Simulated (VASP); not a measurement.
# KF (P6_3/mmc) in VASP: notebook

The runs below take KF through relaxation of cell and atoms, with PBE.

All numbers are computed with VASP 6.6.1; they aren't measurements. Logs are shortened: lines on timing, memory, paths and dates and some standing lists are left out, and cuts for length are marked.

### Step 1. The cell of the first run

It takes space group P6_3/mmc (No. 194, hexagonal). Conventional cell: a = 3.797 Å, b = 3.797 Å, c = 12.863 Å, α = 90.00°, β = 90.00°, γ = 120.00°. K (site symmetry -6m2) has 6 F at 2.73 Å within 3.6 Å. Within 3.6 Å of K (site symmetry -3m) lie 6 F at 2.70 Å. Within 3.6 Å of F (site symmetry 3m) lie 6 K at 2.70 to 2.73 Å and 1 F at 3.26 Å.

The cell was generated, and may not be a known phase.

### Step 2. Relaxation of cell and atoms, PBE

The input, INCAR:

```
PREC = Accurate ; ENCUT = 600
EDIFF = 1E-7 ; ISMEAR = 0
SIGMA = 0.02 ; LREAL = F
LASPH = T ; NELM = 100
ALGO = Normal ; ISIF = 3
LWAVE = F ; LCHARG = F
GGA = PE ; IBRION = 2
NSW = 100 ; EDIFFG = -0.01
```

The input, KPOINTS:

```
regular mesh
0
Gamma
  6 6 2
```

The input, POSCAR:

```
KF
1.0
    3.7972433868      0.0000000000      0.0000000000
   -1.8986216934      3.2885092373      0.0000000000
    0.0000000000      0.0000000000     12.8625084732
K F
4 4
Direct
    0.3333333333      0.6666666667      0.2500000000
    0.6666666667      0.3333333333      0.7500000000
    0.0000000000      0.0000000000      0.0000000000
    0.0000000000      0.0000000000      0.5000000000
    0.3333333333      0.6666666667      0.6231661058
    0.6666666667      0.3333333333      0.1231661058
    0.3333333333      0.6666666667      0.8768338942
    0.6666666667      0.3333333333      0.3768338942
```

Potentials or basis: VASP PAW PBE potentials, release 64 (K_sv, F).

Started as:

```bash
$ cat potpaw_PBE.64/K_sv/POTCAR potpaw_PBE.64/F/POTCAR > POTCAR
$ mpirun -np 1 vasp_std > vasp.out
```

OUTCAR:

```text
PREC = Accurate
   ENCUT = 600
   EDIFF = 1E-7
   ISMEAR = 0
   LREAL = F
   LASPH = T
   NELM = 100
   ISIF = 3
   GGA = PE
   IBRION = 2
   NSW = 100
   EDIFFG = -0.01

 ion  position               nearest neighbor table
   1  0.333  0.667  0.250-   6 2.73   8 2.73   6 2.73   8 2.73   6 2.73   8 2.73
   2  0.667  0.333  0.750-   5 2.73   7 2.73   5 2.73   7 2.73   5 2.73   7 2.73
   3  0.000  0.000  0.000-   6 2.70   7 2.70   7 2.70   6 2.70   6 2.70   7 2.70
   4  0.000  0.000  0.500-   5 2.70   8 2.70   5 2.70   8 2.70   8 2.70   5 2.70
   5  0.333  0.667  0.623-   4 2.70   4 2.70   4 2.70   2 2.73   2 2.73   2 2.73
   6  0.667  0.333  0.123-   3 2.70   3 2.70   3 2.70   1 2.73   1 2.73   1 2.73
   7  0.333  0.667  0.877-   3 2.70   3 2.70   3 2.70   2 2.73   2 2.73   2 2.73
   8  0.667  0.333  0.377-   4 2.70   4 2.70   4 2.70   1 2.73   1 2.73   1 2.73

  LATTYP: Found a hexagonal cell.
 ALAT       =     3.7972433868
 C/A-ratio  =     3.3873279016

  Lattice vectors:

 A1 = (   3.7972433868,   0.0000000000,   0.0000000000)
 A2 = (  -1.8986216934,   3.2885092373,   0.0000000000)
 A3 = (   0.0000000000,   0.0000000000,  12.8625084732)

Analysis of symmetry for initial positions (statically):
=====================================================================
 Subroutine PRICEL returns:
 Original cell was already a primitive cell.

 Routine SETGRP: Setting up the symmetry group for a
 hexagonal supercell.

 Subroutine GETGRP returns: Found 24 space group operations
 (whereof 12 operations were pure point group operations)
 out of a pool of 24 trial point group operations.

The static configuration has the point symmetry D_3d.
 The point group associated with its full space group is D_6h.

Analysis of symmetry for dynamics (positions and initial velocities):
=====================================================================
 Subroutine PRICEL returns:
 Original cell was already a primitive cell.

 Routine SETGRP: Setting up the symmetry group for a
 hexagonal supercell.

 Subroutine GETGRP returns: Found 24 space group operations
 (whereof 12 operations were pure point group operations)
 out of a pool of 24 trial point group operations.

The dynamic configuration has the point symmetry D_3d.
 The point group associated with its full space group is D_6h.

 Subroutine INISYM returns: Found 24 space group operations
 (whereof 12 operations are pure point group operations),
 and found     1 'primitive' translations

----------------------------------------------------------------------------------------

                                     Primitive cell

  volume of cell :     160.6176

  direct lattice vectors                    reciprocal lattice vectors
     3.797243387  0.000000000  0.000000000     0.263348935  0.152044578  0.000000000
    -1.898621693  3.288509237  0.000000000     0.000000000  0.304089156  0.000000000
     0.000000000  0.000000000 12.862508473     0.000000000  0.000000000  0.077745333

  length of vectors
     3.797243387  3.797243387 12.862508473     0.304089156  0.304089156  0.077745333

  position of ions in fractional coordinates (direct lattice)
     0.333333333  0.666666667  0.250000000
     0.666666667  0.333333333  0.750000000
     0.000000000  0.000000000  0.000000000
     0.000000000  0.000000000  0.500000000
     0.333333333  0.666666667  0.623166106
     0.666666667  0.333333333  0.123166106
     0.333333333  0.666666667  0.876833894
     0.666666667  0.333333333  0.376833894

  ion indices of the primitive-cell ions
   primitive index   ion index
                 1           1
                 2           2
                 3           3
                 4           4
                 5           5
                 6           6
                 7           7
                 8           8

----------------------------------------------------------------------------------------

 KPOINTS: regular mesh

Automatic generation of k-mesh.
 Grid dimensions read from file:
 generate k-points for:    6    6    2

 Generating k-lattice:

  Cartesian coordinates                     Fractional coordinates (reciprocal lattice)
     0.043891489  0.025340763  0.000000000     0.166666667  0.000000000  0.000000000
     0.000000000  0.050681526  0.000000000     0.000000000  0.166666667  0.000000000
     0.000000000  0.000000000  0.038872666     0.000000000  0.000000000  0.500000000

  Length of vectors
     0.050681526  0.050681526  0.038872666

  Shift w.r.t. Gamma in fractional coordinates (k-lattice)
     0.000000000  0.000000000  0.000000000

 Subroutine IBZKPT returns following result:
 ===========================================

 Found     14 irreducible k-points:

 Following reciprocal coordinates:
            Coordinates               Weight
  0.000000  0.000000  0.000000      1.000000
  0.166667 -0.000000  0.000000      6.000000
  0.333333  0.000000  0.000000      6.000000
  0.500000  0.000000  0.000000      3.000000
  0.166667  0.166667  0.000000      6.000000
  0.333333  0.166667  0.000000     12.000000
  0.333333  0.333333  0.000000      2.000000
  0.000000  0.000000  0.500000      1.000000
  0.166667 -0.000000  0.500000      6.000000
  0.333333  0.000000  0.500000      6.000000
  0.500000  0.000000  0.500000      3.000000
  0.166667  0.166667  0.500000      6.000000
  0.333333  0.166667  0.500000     12.000000
  0.333333  0.333333  0.500000      2.000000
   k-points           NKPTS =     14   k-points in BZ     NKDIM =     14   number of bands    NBANDS=     38
   number of dos      NEDOS =    301   number of ions     NIONS =      8
   total plane-waves  NPLWV =  97200
   dimension x,y,z NGX =    30 NGY =   30 NGZ =  108
   dimension x,y,z NGXF=    60 NGYF=   60 NGZF=  216
   ions per type =               4   4
   NGX,Y,Z   is equivalent  to a cutoff of  13.13, 13.13, 13.96 a.u.
   NGXF,Y,Z  is equivalent  to a cutoff of  26.27, 26.27, 27.92 a.u.
 SYSTEM =  unknown system
   PREC   = accura    normal or accurate (medium, high low for compatibility)
   ISTART =      0    job   : 0-new  1-cont  2-samecut
   ICHARG =      2    charge: 1-file 2-atom 10-const
   ISPIN  =      1    spin polarized calculation?
   LNONCOLLINEAR =      F non collinear calculations
   LSORBIT =      F    spin-orbit coupling
   LASPH  =      T    aspherical Exc in radial PAW
   ENCUT  =  600.0 eV  44.10 Ry    6.64 a.u.   7.58  7.58 25.69*2*pi/ulx,y,z
   NELM   =    100;   NELMIN=  2; NELMDL= -5     # of ELM steps
   EDIFF  = 0.1E-06   stopping-criterion for ELM
   LREAL  =      F    real-space projection
   EDIFFG = -.1E-01   stopping-criterion for IOM
   NSW    =    100    number of steps for IOM
   IBRION =      2    ionic relax: 0-MD 1-quasi-New 2-CG
   NFREE  =      1    steps in history (QN), initial steepest desc. (CG)
   ISIF   =      3    stress and relaxation
   ISYM   =      2    0-nonsym 1-usesym 2-fastsym
   POTIM  = 0.5000    time-step for ionic-motion
   TEBEG  =    0.0;   TEEND  =   0.0 temperature during run
   PSTRESS=    0.0 pullay stress
   NELECT =      64.0000    total number of electrons
   NUPDOWN=      -1.0000    fix difference up-down
   EMIN   =  10.00;   EMAX   =-10.00  energy-range for DOS
   EFERMI =   0.00;   METHOD = LEGACY
   ISMEAR =     0;   SIGMA  =   0.02  broadening in eV -4-tet -1-fermi 0-gaus
   EFERMI_NEDOS =   21; number of points for ismear=-14 and -15
   IALGO  =     38    algorithm
   IMIX   =      4    mixing-type and parameters
     AMIX     =   0.40;   BMIX     =  1.00
     AMIX_MAG =   1.60;   BMIX_MAG =  1.00
  volume/ion in A,a.u.               =      20.08       135.49
  Fermi-wavevector in a.u.,A,eV,Ry     =   1.204676  2.276508 19.745393  1.451245
  Thomas-Fermi vector in A             =   2.340395
   LORBIT       =      0    0 simple, 1 ext, 2 COOP (PROOUT), +10 PAW based schemes
   GGA     = PE    functional components
   LHFCALC =     F    Hartree Fock is set to
   AEXX    =    0.0000 exact exchange contribution
   IVDW    =     0    specifies the selected vdW correction
   LEPSILON=     F    determine dielectric tensor
   LRPA    =     F    only Hartree local field effects (RPA)
 conjugate gradient relaxation of ions
 non-spin polarized calculation
 Gauss-broadening in eV      SIGMA  =   0.02
  energy-cutoff  :      600.00
  volume of cell :      160.62
 maximum number of plane-waves:      5396
   NGX = 15   NGY = 15   NGZ = 51

--------------------------------------- Ionic step        1  -------------------------------------------

 number of electron      64.0000030 magnetization

 Free energy of the ion-electron system (eV)
  ---------------------------------------------------
  ext. energy  EPLUGINS =         0.00000000
  ---------------------------------------------------
  free energy    TOTEN  =       -33.06319345 eV

  energy without entropy =      -33.06319345  energy(sigma->0) =      -33.06319345

------------------------ aborting loop because EDIFF is reached ----------------------------------------

  FORCE on cell =-STRESS in cart. coord.  units (eV):
  Direction    XX          YY          ZZ          XY          YZ          ZX
  --------------------------------------------------------------------------------------
  -------------------------------------------------------------------------------------
  Total       -0.3191382     -0.3191382     -0.2024110      0.0000000      0.0000000      0.0000000
  in kB       -3.1834364     -3.1834364     -2.0190709      0.0000000      0.0000000      0.0000000
  external PRESSURE =      -2.7953146 kB  Pullay stress =       0.0000000 kB
[... 111 lines left out ...]
  energy  without entropy=      -33.0646463668  energy(sigma->0) =      -33.06464637

--------------------------------------- Ionic step        4  -------------------------------------------

 number of electron      64.0000032 magnetization

 Free energy of the ion-electron system (eV)
  ---------------------------------------------------
  ext. energy  EPLUGINS =         0.00000000
  ---------------------------------------------------
  free energy    TOTEN  =       -33.06467908 eV

  energy without entropy =      -33.06467908  energy(sigma->0) =      -33.06467908

 E-fermi :  -2.5866     XC(G=0):  -8.2213

 val. band max:       -2.7550446614   @ k =   0.0000   0.0000   0.0000
 cond. band min:       2.9758150847   @ k =   0.0000   0.0000   0.0000
 fundamental gap:      5.7308597461
 Fermi energy:        -2.5865599333

 k-point     1 :       0.0000    0.0000    0.0000
  band No.  band energies     occupation
      1     -29.2620      2.00000
      2     -29.2571      2.00000
      3     -29.0224      2.00000
      4     -29.0171      2.00000
      5     -21.5556      2.00000
      6     -21.5399      2.00000
[... 598 lines left out ...]
  FREE ENERGIE OF THE ION-ELECTRON SYSTEM (eV)
  ---------------------------------------------------
  free  energy   TOTEN  =       -33.0646790801 eV

  energy  without entropy=      -33.0646790801  energy(sigma->0) =      -33.06467908

 reached required accuracy - stopping structural energy minimisation
```

It took 3.1 min on 1 thread of AMD EPYC 9R45 (Zen 5), shared host; peak memory 0.32 GiB.

Results:

* Free energy: -33.0647 eV
* Relaxed volume: 19.87 Å³/atom
* Relaxed cell: a = 3.782 Å, b = 3.782 Å, c = 12.831 Å, α = 90.00°, β = 90.00°, γ = 120.00°
* Space group after relaxing (to 0.1 Å): P6_3/mmc (No. 194)
* Energy gained by relaxing: 0.2 meV/atom
* Ionic steps: 4
* Pressure after relaxing: 0.0 GPa
* Largest force after relaxing: 0.007 eV/Å
* Band gap on the k mesh: 5.73 eV

Forces on the atoms (eV/Å):
```
K    0.000  0.000  0.000
K    0.000  0.000  0.000
K    0.000  0.000  0.000
K    0.000  0.000  0.000
F    0.000  0.000  0.007
F    0.000  0.000  0.007
F    0.000  0.000 -0.007
F    0.000  0.000 -0.007
```

The path:
| step | energy change (eV) | largest force (eV/Å) | pressure (GPa) | volume (Å³) |
| --- | --- | --- | --- | --- |
| 1 | 0.0000 | 0.0083 | -0.28 | 160.62 |
| 2 | -0.0011 | 0.0077 | -0.14 | 159.80 |
| 3 | -0.0015 | 0.0069 | 0.05 | 158.75 |
| 4 | -0.0015 | 0.0071 | 0.01 | 158.98 |

Final structure:
```cif
data_structure
_symmetry_space_group_name_H-M 'P 1'
_symmetry_Int_Tables_number 1
_cell_length_a 3.7825
_cell_length_b 3.7825
_cell_length_c 12.8308
_cell_angle_alpha 90.000
_cell_angle_beta 90.000
_cell_angle_gamma 120.000
_cell_volume 158.98
loop_
_atom_site_label
_atom_site_type_symbol
_atom_site_fract_x
_atom_site_fract_y
_atom_site_fract_z
_atom_site_occupancy
K1 K 0.33333 0.66667 0.25000 1
K2 K 0.66667 0.33333 0.75000 1
K3 K 0.00000 0.00000 0.00000 1
K4 K 0.00000 0.00000 0.50000 1
F1 F 0.33333 0.66667 0.62323 1
F2 F 0.66667 0.33333 0.12323 1
F3 F 0.33333 0.66667 0.87677 1
F4 F 0.66667 0.33333 0.37677 1
```

A k mesh can miss the band edges.

### Step 3. Relaxation of cell and atoms, PBE

The input, INCAR:

```
  PREC = Accurate
  ENCUT = 1350
  EDIFF = 1E-7
  ISMEAR = 0
  SIGMA = 0.15
  LREAL = F
  LASPH = T
  NELM = 120
  ALGO = Normal
  ISIF = 3
  LWAVE = F
  LCHARG = F
  GGA = PE
  IBRION = 2
  NSW = 36
  EDIFFG = -0.08
  GGA_COMPAT = F
  NELMIN = 4
```

The input, KPOINTS:

```
regular mesh
0
Gamma
  5 5 2
```

The input, POSCAR:

```
KF
1.0
    3.4031100700      0.0000000000      0.0000000000
   -1.7015550400      2.9471797700      0.0000000000
    0.0000000000      0.0000000000      8.3593873100
K F
2 2
Direct
    0.0000000000      0.0000000000      0.5000000000
    0.0000000000      0.0000000000      0.0000000000
    0.6666666700      0.3333333300      0.7500000000
    0.3333333300      0.6666666700      0.2500000000
```

Potentials or basis: VASP PAW PBE potentials, release 64 (K_sv, F_h).

Started as:

```bash
$ cat potpaw_PBE.64/K_sv/POTCAR potpaw_PBE.64/F_h/POTCAR > POTCAR
$ mpirun -np 1 vasp_std > vasp.out
```

Run time: 11 min. Hardware: 1 thread of Intel Xeon Platinum 8375C at 2.90GHz (Ice Lake), shared host; peak memory 0.5 GiB.

It converged, with:

```
Free energy                           : -16.4412 eV
Relaxed volume                        : 20.14 Å³/atom
Relaxed cell                          : a = 3.738 Å, b = 3.738 Å, c = 6.658 Å, α = 90.00°, β = 90.00°, γ = 120.00°
Space group after relaxing (to 0.1 Å) : P6_3/mmc (No. 194)
Energy gained by relaxing             : 283.4 meV/atom
Ionic steps                           : 7
Pressure after relaxing               : -0.3 GPa
Band gap on the k mesh                : 5.83 eV
```

Stress tensor (GPa, compression positive):
```
-0.16  0.00  0.00
 0.00 -0.16  0.00
 0.00  0.00 -0.48
```

The path:
| step | energy change (eV) | largest force (eV/Å) | pressure (GPa) | volume (Å³) |
| --- | --- | --- | --- | --- |
| 1 | 0.0000 | 0.0000 | -2.74 | 83.84 |
| 2 | -0.8193 | 0.0000 | -0.71 | 79.06 |
| 3 | -1.0410 | 0.0000 | 1.15 | 75.88 |
| 4 | -0.8397 | 0.0000 | 6.95 | 68.58 |
| 5 | -1.0768 | 0.0000 | 2.66 | 73.64 |
| 6 | -1.1244 | 0.0000 | 0.93 | 77.34 |
| 7 | -1.1338 | 0.0000 | -0.26 | 80.57 |

Final structure:
```xyz
4
Lattice="3.7381 0.0000 0.0000 -1.8691 3.2373 0.0000 0.0000 0.0000 6.6580" Properties=species:S:1:pos:R:3 pbc="T T T"
K    -1.8691    3.2373    3.3290
K    -1.8691    3.2373    0.0000
F     1.8691    1.0791    4.9935
F     0.0000    2.1582    1.6645
```

Levels at points of the mesh, in eV from the valence-band top:
| k point | band 12 | band 13 | band 14 | band 15 | band 16 | band 17 | band 18 | band 19 | band 20 |
| --- | --- | --- | --- | --- | --- | --- | --- | --- | --- |
| (0.00, 0.00, 0.00) | -0.24 | -0.24 | -0.09 | 0.00 | 0.00 | 5.83 | 8.93 | 8.97 | 9.89 |
| (0.00, 0.00, 0.50) | -0.47 | -0.12 | -0.12 | -0.12 | -0.12 | 7.09 | 7.09 | 9.87 | 9.87 |

Caveat: the k points lie up to 0.47 Å⁻¹ apart in the final cell; a cell axis changed by over 15 % at a fixed basis, so the end point is rough.
